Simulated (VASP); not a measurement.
Here is a VASP 6.6.1 calculation.

The input INCAR:

```
SYSTEM = Al2InSb3
PREC     = Accurate       ! precision mode
ENCUT    = 520            ! plane-wave cutoff, eV
EDIFF    = 1E-6           ! SCF threshold, eV
ISMEAR   = 0              ! smearing method
SIGMA    = 0.02           ! smearing width, eV
LREAL    = .FALSE.        ! projectors in reciprocal space
LASPH    = .TRUE.         ! aspherical terms in the spheres
NELM     = 60             ! most SCF steps
ALGO     = Normal         ! electronic algorithm
ISIF     = 2              ! what is computed and relaxed
LWAVE    = .FALSE.        ! write WAVECAR
LCHARG   = .FALSE.        ! write CHGCAR
GGA      = PE             ! functional
NBANDS   = 26             ! bands
```

File KPOINTS:

```
Automatic mesh
0
G
  12 12 4
  0 0 0
```

POSCAR

```
Al2InSb3
1.0
    4.4933263943      0.0000000000      0.0000000000
   -2.2466631971      3.8913348049      0.0000000000
    0.0000000000      0.0000000000     11.0271845000
Al In Sb
2 1 3
Direct
    0.3333333333      0.6666666667      0.4110930000
    0.6666666667      0.3333333333      0.0882310000
    0.0000000000      0.0000000000      0.7516650000
    0.0000000000      0.0000000000      0.0111340000
    0.3333333333      0.6666666667      0.6545420000
    0.6666666667      0.3333333333      0.3333350000
```

Potentials or basis: VASP PAW PBE potentials, release 64 (Al, In_d, Sb).

Run with:

```bash
$ cat potpaw_PBE.64/Al/POTCAR potpaw_PBE.64/In_d/POTCAR potpaw_PBE.64/Sb/POTCAR > POTCAR
$ mpirun -np 1 vasp_std > vasp.out
```

Estimate the band gap on the k mesh.

0.45 eV.

Estimate the largest force.

0.018 eV/Å.

Forces on the atoms (eV/Å):
```
Al   0.000  0.000 -0.008
Al   0.000  0.000 -0.001
In   0.000  0.000 -0.002
Sb   0.000  0.000 -0.012
Sb   0.000  0.000  0.018
Sb   0.000  0.000  0.006
```

Caveat: semilocal functionals underestimate gaps, and a narrow one can read as zero; spin-orbit coupling is left out, which moves the levels of the heavy elements. A k mesh can miss the band edges.

Cost: the PBE single point behind this (6 atoms in its input) took 11 min on one MPI rank of Intel Xeon 8259CL. The host was shared with other jobs.
